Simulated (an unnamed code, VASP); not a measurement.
CrO2: VASP beside the unnamed code

```xyz
3
Lattice="3.0855 0.0000 0.0000 -1.3335 2.7824 0.0000 0.0000 0.0000 17.0000" Properties=species:S:1:pos:R:3 pbc="T T T"
Cr    1.5427    0.0000    8.5000
O     0.2559    1.0751    7.3155
O     1.4961    1.7074    9.6845
```

Change from the starting cell: species swapped into a sheet of the MnO2 type.

Alike in both runs: task single point; functional PBE; k mesh 6 × 6 × 1; occupations gaussian, width 0.1 eV; collinear spin.

```csv
,VASP,unnamed code
version,VASP 6.6.1,unnamed code
potentials or method,"VASP PAW PBE potentials, release 64 (Cr_sv, O)","scalar-relativistic, plane waves, PAW"
plane-wave cutoff (eV),520,420
valence electrons in the cell,26,26
```

```csv
,VASP,unnamed code,unnamed code less VASP
gap on the k mesh at the Fermi level (eV),none,none,-
rms of the force components (eV/Å),1.630,1.633,+0.0028
net moment per atom (μB),0.67,0.67,0.000
size of the moment on the site where the two differ most (μB),2.25,2.12,-0.137
```

Site moments also hang on the region over which each program counts them. Atom by atom the forces differ by 0.005 eV/Å (rms over components). A gap of «none» marks a metal or a gap that the smearing closes. The unnamed code's warnings: slab cell height set.

The k mesh is coarse, so the values compare programs but aren't converged.

How long it took:

|  | VASP | unnamed code |
| --- | --- | --- |
| wall time | not given | 43 s |
| run on | 1 core | 1 thread |
| processor | AMD EPYC 9R45 (Zen 5) | Intel Xeon at 2.5 GHz (Skylake/Cascade Lake) |
| launch command | `mpirun -np 1 vasp_std > vasp.out` | `dft run input.yaml --threads 1 --pin off --max-ram 2560MiB --backend cpu --events-out ev --progress --plain --runs-dir out` |

Each time is that of a single run on a host shared with other jobs, which can slow it. A time includes anything else that the run computed. The unnamed code was a development build.
